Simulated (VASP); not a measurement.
System: Al16CN16 (a cell with a defect).

```
Al N C
1.0
     6.25951    0.00000    0.00000
    -3.12976    5.42090    0.00000
     0.00000    0.00000   10.03481
Al N C
16 16 1
Cartesian
  1.6138 0.8895 2.4451
  0.1743 1.8998 5.1196
  1.6040 0.8409 7.5646
  0.0460 1.7784 9.9260
  0.0637 3.5789 2.4304
  -1.5097 4.4683 4.9797
  0.0514 3.6057 7.5363
  -1.5187 4.4848 10.0349
  4.7471 0.8852 2.1910
  3.0393 1.9003 5.1383
  4.7363 0.8837 7.3172
  3.1676 1.7788 9.9289
  3.1640 3.5809 2.4358
  1.6374 4.3404 5.0056
  3.1846 3.6044 7.5437
  1.6104 4.4882 9.9352
  1.5983 0.8944 4.3890
  0.0913 1.7884 1.7892
  1.5938 0.8471 9.4245
  0.1374 1.8147 6.9965
  0.0419 3.5729 4.3436
  -1.5058 4.4846 1.8968
  0.0192 3.6044 9.4013
  -1.5039 4.4756 6.8808
  4.7102 1.1902 5.2540
  3.1584 1.7863 1.7970
  4.7247 0.8805 9.3359
  3.0909 1.8096 7.0128
  3.1991 3.5574 4.3513
  1.6219 4.4487 1.7721
  3.1835 3.6072 9.4086
  1.6319 4.4248 6.9075
  -1.4798 0.5652 4.0682
```

Base run:

```yaml
Program: VASP 6.6.1
Functional: HSE06
Potentials_or_basis: VASP PAW PBE potentials, release 64 (Al, N, C)
Cutoff: 520 eV
k_mesh: 1 × 1 × 1, shifted
Occupations: fermi-dirac, width 0.01 eV
Spin: no spin polarisation
```

Its results: band gap on the k mesh 1.78 eV; pressure 1.5 GPa; largest force 0.639 eV/Å.

Question: The run is repeated on the same cell with these changes: functional from HSE06 to PBE; k mesh from 1 × 1 × 1, shifted to 2 × 2 × 2, shifted. What comes out?

Answer: Band gap on the k mesh 0.21 eV; pressure 7.4 GPa; largest force 0.610 eV/Å.

Several settings changed at once.

Caveats: the PAW data sets were made with another functional, which shifts forces and pressure a little (at least some runs).

A k mesh can miss the band edges.

Wall time of the runs with 33 atoms in the input: PBE single point, 4.4 min on one MPI rank of Intel Xeon Platinum 8488C (Sapphire Rapids); HSE06 single point, 9.6 min on one MPI rank of Intel Xeon 8259CL. Launch command: `mpirun -np 1 vasp_std > vasp.out`. This isn't a like-for-like benchmark. The hosts were shared, so the times are rough.
